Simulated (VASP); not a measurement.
# AlGa2As3 (P3m1) in VASP: single point with r2SCAN

Aim: the single point of AlGa2As3 with r2SCAN.

Everything below comes from runs of VASP 6.6.1. Logs are shortened: lines on timing, memory, paths and dates and some standing lists are left out, and cuts for length are marked.

## Step 1: The cell of the first run

Symmetry: P3m1, No. 156, trigonal system. The conventional cell has a = 4.010 Å, b = 4.010 Å, c = 19.643 Å, α = 90.00°, β = 90.00°, γ = 120.00°. Al (site symmetry 3m) has 4 As at 2.46 Å within 3.2 Å. Al (site symmetry 3m) has 4 As at 2.45 to 2.46 Å within 3.2 Å. Within 3.2 Å of As (site symmetry 3m) lie 3 Al at 2.45 Å and 1 Ga at 2.46 Å. As (site symmetry 3m) has 4 Al at 2.46 Å within 3.2 Å. Within 3.2 Å of As (site symmetry 3m) lie 4 Ga at 2.45 to 2.46 Å. As (site symmetry 3m) has 4 Ga at 2.45 Å within 3.2 Å. Within 3.2 Å of As (site symmetry 3m) lie 4 Ga at 2.45 to 2.46 Å. Within 3.2 Å of As (site symmetry 3m) lie 3 Ga at 2.46 Å and 1 Al at 2.46 Å.

## Step 2: Single point, r2SCAN

POSCAR reads:

```
AlGa2As3
1.0
    4.0100588408      0.0000000000      0.0000000000
   -2.0050294204      3.4728128268      0.0000000000
    0.0000000000      0.0000000000     19.6429972184
Al As Ga
2 6 4
Direct
    0.0000000000      0.0000000000     -0.0000281529
    0.3333333333      0.6666666667      0.1669983805
    0.6666666667      0.3333333333      0.2083847663
    0.3333333333      0.6666666667      0.0416823445
    0.0000000000      0.0000000000      0.3751901733
    0.6666666667      0.3333333333      0.7081119776
    0.3333333333      0.6666666667      0.5416655225
    0.0000000000      0.0000000000      0.8748609850
    0.6666666667      0.3333333333      0.3335205492
    1.0000000000      0.0000000000      0.5000907992
    0.3333333333      0.6666666667      0.6666019767
    0.6666666667      0.3333333333      0.8329206780
```

INCAR.step1 reads:

```
PREC = Accurate
ENCUT = 550
ISMEAR = 0
SIGMA = 0.02
LREAL = False
LASPH = True
NELM = 120
NBANDS = 56
GGA = PE
ALGO = Normal
EDIFF = 1E-5
LWAVE = True
LCHARG = False
GGA_COMPAT = False
```

INCAR.step2 reads:

```
PREC = Accurate
ENCUT = 550
EDIFF = 1E-6
ISMEAR = 0
SIGMA = 0.02
LREAL = False
LASPH = True
NELM = 120
ALGO = Normal
ISIF = 2
LWAVE = False
LCHARG = False
METAGGA = R2SCAN
LMIXTAU = True
NBANDS = 56
ISTART = 1
GGA_COMPAT = False
```

KPOINTS reads:

```
regular mesh
0
Gamma
  12 12 2
```

Potentials or basis: VASP PAW PBE potentials, release 64 (Al, As, Ga_d).

The run is started by

```sh
$ cat potpaw_PBE.64/Al/POTCAR potpaw_PBE.64/As/POTCAR potpaw_PBE.64/Ga_d/POTCAR > POTCAR
$ cp INCAR.step1 INCAR
$ mpirun -np 1 vasp_std > vasp.out
$ cp INCAR.step2 INCAR
$ mpirun -np 1 vasp_std > vasp.out
```

OUTCAR:

```text
PREC = Accurate
   ENCUT = 550
   EDIFF = 1E-6
   ISMEAR = 0
   LREAL = False
   LASPH = True
   NELM = 120
   ISIF = 2
   METAGGA = R2SCAN
   ISTART = 1

 ion  position               nearest neighbor table
   1  0.000  0.000  1.000-   4 2.46   4 2.46   4 2.46   8 2.46
   2  0.333  0.667  0.167-   3 2.45   3 2.45   3 2.45   4 2.46
   3  0.667  0.333  0.208-   2 2.45   2 2.45   2 2.45   9 2.46
   4  0.333  0.667  0.042-   1 2.46   1 2.46   1 2.46   2 2.46
   5  0.000  0.000  0.375-  10 2.45   9 2.46   9 2.46   9 2.46
   6  0.667  0.333  0.708-  12 2.45  11 2.45  11 2.45  11 2.45
   7  0.333  0.667  0.542-  11 2.45  10 2.46  10 2.46  10 2.46
   8  0.000  0.000  0.875-  12 2.46  12 2.46  12 2.46   1 2.46
   9  0.667  0.333  0.334-   5 2.46   5 2.46   5 2.46   3 2.46
  10  0.000  0.000  0.500-   5 2.45   7 2.46   7 2.46   7 2.46
  11  0.333  0.667  0.667-   7 2.45   6 2.45   6 2.45   6 2.45
  12  0.667  0.333  0.833-   6 2.45   8 2.46   8 2.46   8 2.46

  LATTYP: Found a hexagonal cell.
 ALAT       =     4.0100588408
 C/A-ratio  =     4.8984311698

  Lattice vectors:

 A1 = (   4.0100588408,   0.0000000000,   0.0000000000)
 A2 = (  -2.0050294204,   3.4728128268,   0.0000000000)
 A3 = (   0.0000000000,   0.0000000000,  19.6429972184)

Analysis of symmetry for initial positions (statically):
=====================================================================
 Subroutine PRICEL returns:
 Original cell was already a primitive cell.

 Routine SETGRP: Setting up the symmetry group for a
 hexagonal supercell.

 Subroutine GETGRP returns: Found  6 space group operations
 (whereof  6 operations were pure point group operations)
 out of a pool of 24 trial point group operations.

The static configuration has the point symmetry C_3v.

Analysis of symmetry for dynamics (positions and initial velocities):
=====================================================================
 Subroutine PRICEL returns:
 Original cell was already a primitive cell.

 Routine SETGRP: Setting up the symmetry group for a
 hexagonal supercell.

 Subroutine GETGRP returns: Found  6 space group operations
 (whereof  6 operations were pure point group operations)
 out of a pool of 24 trial point group operations.

The dynamic configuration has the point symmetry C_3v.

 Subroutine INISYM returns: Found  6 space group operations
 (whereof  6 operations are pure point group operations),
 and found     1 'primitive' translations

----------------------------------------------------------------------------------------

                                     Primitive cell

  volume of cell :     273.5520

  direct lattice vectors                    reciprocal lattice vectors
     4.010058841  0.000000000  0.000000000     0.249372899  0.143975511  0.000000000
    -2.005029420  3.472812827  0.000000000     0.000000000  0.287951021  0.000000000
     0.000000000  0.000000000 19.642997218     0.000000000  0.000000000  0.050908728

  length of vectors
     4.010058841  4.010058841 19.642997218     0.287951021  0.287951021  0.050908728

  position of ions in fractional coordinates (direct lattice)
     0.000000000  0.000000000  0.999971847
     0.333333333  0.666666667  0.166998380
     0.666666667  0.333333333  0.208384766
     0.333333333  0.666666667  0.041682345
     0.000000000  0.000000000  0.375190173
     0.666666667  0.333333333  0.708111978
     0.333333333  0.666666667  0.541665522
     0.000000000  0.000000000  0.874860985
     0.666666667  0.333333333  0.333520549
     0.000000000  0.000000000  0.500090799
     0.333333333  0.666666667  0.666601977
     0.666666667  0.333333333  0.832920678

  ion indices of the primitive-cell ions
   primitive index   ion index
                 1           1
                 2           2
                 3           3
                 4           4
                 5           5
                 6           6
                 7           7
                 8           8
                 9           9
                10          10
                11          11
                12          12

----------------------------------------------------------------------------------------

 KPOINTS: regular mesh

Automatic generation of k-mesh.
 Grid dimensions read from file:
 generate k-points for:   12   12    2

 Generating k-lattice:

  Cartesian coordinates                     Fractional coordinates (reciprocal lattice)
     0.020781075  0.011997959  0.000000000     0.083333333  0.000000000  0.000000000
     0.000000000  0.023995918  0.000000000     0.000000000  0.083333333  0.000000000
     0.000000000  0.000000000  0.025454364     0.000000000  0.000000000  0.500000000

  Length of vectors
     0.023995918  0.023995918  0.025454364

  Shift w.r.t. Gamma in fractional coordinates (k-lattice)
     0.000000000  0.000000000  0.000000000

 Subroutine IBZKPT returns following result:
 ===========================================

 Found     38 irreducible k-points:

 Following reciprocal coordinates:
            Coordinates               Weight
  0.000000  0.000000  0.000000      1.000000
  0.083333  0.000000  0.000000      6.000000
  0.166667  0.000000  0.000000      6.000000
  0.250000  0.000000  0.000000      6.000000
  0.333333  0.000000  0.000000      6.000000
  0.416667  0.000000  0.000000      6.000000
[... 16 lines left out ...]
  0.250000  0.000000  0.500000      6.000000
  0.333333  0.000000  0.500000      6.000000
 [... further k-points ...]
   k-points           NKPTS =     38   k-points in BZ     NKDIM =     38   number of bands    NBANDS=     56
   number of dos      NEDOS =    301   number of ions     NIONS =     12
   total plane-waves  NPLWV = 153600
   dimension x,y,z NGX =    32 NGY =   32 NGZ =  150
   dimension x,y,z NGXF=    64 NGYF=   64 NGZF=  300
   ions per type =               2   6   4
   NGX,Y,Z   is equivalent  to a cutoff of  13.27, 13.27, 12.70 a.u.
   NGXF,Y,Z  is equivalent  to a cutoff of  26.53, 26.53, 25.39 a.u.
 SYSTEM =  unknown system
   PREC   = accura    normal or accurate (medium, high low for compatibility)
   ISTART =      1    job   : 0-new  1-cont  2-samecut
   ICHARG =      0    charge: 1-file 2-atom 10-const
   ISPIN  =      1    spin polarized calculation?
   LNONCOLLINEAR =      F non collinear calculations
   LSORBIT =      F    spin-orbit coupling
   LASPH  =      T    aspherical Exc in radial PAW
   ENCUT  =  550.0 eV  40.42 Ry    6.36 a.u.   7.67  7.67 37.56*2*pi/ulx,y,z
   NELM   =    120;   NELMIN=  2; NELMDL=  0     # of ELM steps
   EDIFF  = 0.1E-05   stopping-criterion for ELM
   LREAL  =      F    real-space projection
   EDIFFG = 0.1E-04   stopping-criterion for IOM
   NSW    =      0    number of steps for IOM
   IBRION =     -1    ionic relax: 0-MD 1-quasi-New 2-CG
   NFREE  =      0    steps in history (QN), initial steepest desc. (CG)
   ISIF   =      2    stress and relaxation
   ISYM   =      2    0-nonsym 1-usesym 2-fastsym
   POTIM  = 0.5000    time-step for ionic-motion
   TEBEG  =    0.0;   TEEND  =   0.0 temperature during run
   PSTRESS=    0.0 pullay stress
   NELECT =      88.0000    total number of electrons
   NUPDOWN=      -1.0000    fix difference up-down
   EMIN   =  10.00;   EMAX   =-10.00  energy-range for DOS
   EFERMI =   0.00;   METHOD = LEGACY
   ISMEAR =     0;   SIGMA  =   0.02  broadening in eV -4-tet -1-fermi 0-gaus
   EFERMI_NEDOS =   21; number of points for ismear=-14 and -15
   IALGO  =     38    algorithm
   IMIX   =      4    mixing-type and parameters
     AMIX     =   0.40;   BMIX     =  1.00
     AMIX_MAG =   1.60;   BMIX_MAG =  1.00
  volume/ion in A,a.u.               =      22.80       153.83
  Fermi-wavevector in a.u.,A,eV,Ry     =   1.121732  2.119766 17.119974  1.258283
  Thomas-Fermi vector in A             =   2.258387
   LORBIT       =      0    0 simple, 1 ext, 2 COOP (PROOUT), +10 PAW based schemes
   METAGGA = R2SCAN    functional components
   LHFCALC =     F    Hartree Fock is set to
   AEXX    =    0.0000 exact exchange contribution
   IVDW    =     0    specifies the selected vdW correction
   LEPSILON=     F    determine dielectric tensor
   LRPA    =     F    only Hartree local field effects (RPA)
 non-spin polarized calculation
 Gauss-broadening in eV      SIGMA  =   0.02
  energy-cutoff  :      550.00
  volume of cell :      273.55
 maximum number of plane-waves:      8073
 NGX is ok and might be reduce to    32

 number of electron      87.9999979 magnetization

 Free energy of the ion-electron system (eV)
  ---------------------------------------------------
  ext. energy  EPLUGINS =         0.00000000
  ---------------------------------------------------
  free energy    TOTEN  =      -153.60511252 eV

  energy without entropy =     -153.60511252  energy(sigma->0) =     -153.60511252

 E-fermi :   3.7859     XC(G=0):  -9.9510

 val. band max:        3.6663888087   @ k =   0.0000   0.0000   0.0000
 cond. band min:       4.9203745139   @ k =   0.0000   0.0000   0.0000
 fundamental gap:      1.2539857052
 Fermi energy:         3.7858935300

 k-point     1 :       0.0000    0.0000    0.0000
  band No.  band energies     occupation
      1     -11.5362      2.00000
      2     -11.5198      2.00000
      3     -11.4924      2.00000
      4     -11.4643      2.00000
      5     -11.4628      2.00000
      6     -11.4628      2.00000
[... 48 lines left out ...]
     55       8.3504      0.00000
     56       8.4215      0.00000

 k-point     2 :       0.0833    0.0000    0.0000
  band No.  band energies     occupation
      1     -11.5380      2.00000
      2     -11.5220      2.00000
      3     -11.4954      2.00000
      4     -11.4699      2.00000
      5     -11.4626      2.00000
      6     -11.4609      2.00000
[... 1291 lines left out ...]
  band No.  band energies     occupation
      1     -11.5629      2.00000
      2     -11.5503      2.00000
      3     -11.5322      2.00000
      4     -11.5100      2.00000
      5     -11.4693      2.00000
      6     -11.4441      2.00000
[... 48 lines left out ...]
     55       8.7559      0.00000
     56       8.8069      0.00000

 [... further k-points ...]

------------------------ aborting loop because EDIFF is reached ----------------------------------------

  FORCE on cell =-STRESS in cart. coord.  units (eV):
  Direction    XX          YY          ZZ          XY          YZ          ZX
  --------------------------------------------------------------------------------------
  -------------------------------------------------------------------------------------
  Total        0.0701690      0.0701690      0.0995920     -0.0000000      0.0000000     -0.0000000
  in kB        0.4109755      0.4109755      0.5833043     -0.0000000      0.0000000     -0.0000000
  external PRESSURE =       0.4684185 kB  Pullay stress =       0.0000000 kB

 VOLUME and BASIS-vectors are now :
 -----------------------------------------------------------------------------
  energy-cutoff  :      550.00
  volume of cell :      273.55
      direct lattice vectors                 reciprocal lattice vectors
     4.010058841  0.000000000  0.000000000     0.249372899  0.143975511  0.000000000
    -2.005029420  3.472812827  0.000000000     0.000000000  0.287951021  0.000000000
     0.000000000  0.000000000 19.642997218     0.000000000  0.000000000  0.050908728

 POSITION                                       TOTAL-FORCE (eV/Angst)
 -----------------------------------------------------------------------------------
      0.00000      0.00000     19.64244         0.000000     -0.000000     -0.003711
     -0.00000      2.31521      3.28035         0.000000     -0.000000      0.000230
      2.00503      1.15760      4.09330         0.000000     -0.000000     -0.014490
     -0.00000      2.31521      0.81877         0.000000     -0.000000     -0.000695
      0.00000      0.00000      7.36986         0.000000     -0.000000      0.001389
      2.00503      1.15760     13.90944         0.000000     -0.000000      0.001515
     -0.00000      2.31521     10.63993         0.000000     -0.000000      0.001836
      0.00000      0.00000     17.18489         0.000000     -0.000000      0.014598
      2.00503      1.15760      6.55134        -0.000000      0.000000      0.001927
      0.00000      0.00000      9.82328         0.000000     -0.000000      0.001828
     -0.00000      2.31521     13.09406         0.000000     -0.000000     -0.004571
      2.00503      1.15760     16.36106        -0.000000      0.000000      0.000144
 -----------------------------------------------------------------------------------
    total drift:                               -0.000005      0.000001     -0.010886

  FREE ENERGIE OF THE ION-ELECTRON SYSTEM (eV)
  ---------------------------------------------------
  free  energy   TOTEN  =      -153.6051125248 eV

  energy  without entropy=     -153.6051125248  energy(sigma->0) =     -153.60511252
```

Run time: 30 min. Hardware: 1 thread of Intel Xeon Platinum 8559C (Emerald Rapids), shared host; peak memory 0.74 GiB.

Results:

```yaml
Free_energy: -153.6051 eV
Pressure: 0.0 GPa
Largest_force: 0.015 eV/Å
Band_gap_on_the_k_mesh: 1.25 eV
```

Forces in eV/Å, atoms in the order of the input:
```
Al   0.000  0.000 -0.004
Al   0.000  0.000  0.000
As   0.000  0.000 -0.014
As   0.000  0.000 -0.001
As   0.000  0.000  0.001
As   0.000  0.000  0.002
As   0.000  0.000  0.002
As   0.000  0.000  0.015
Ga   0.000  0.000  0.002
Ga   0.000  0.000  0.002
Ga   0.000  0.000 -0.005
Ga   0.000  0.000  0.000
```

Caveat: the PAW data sets were made with another functional, which shifts forces and pressure a little.
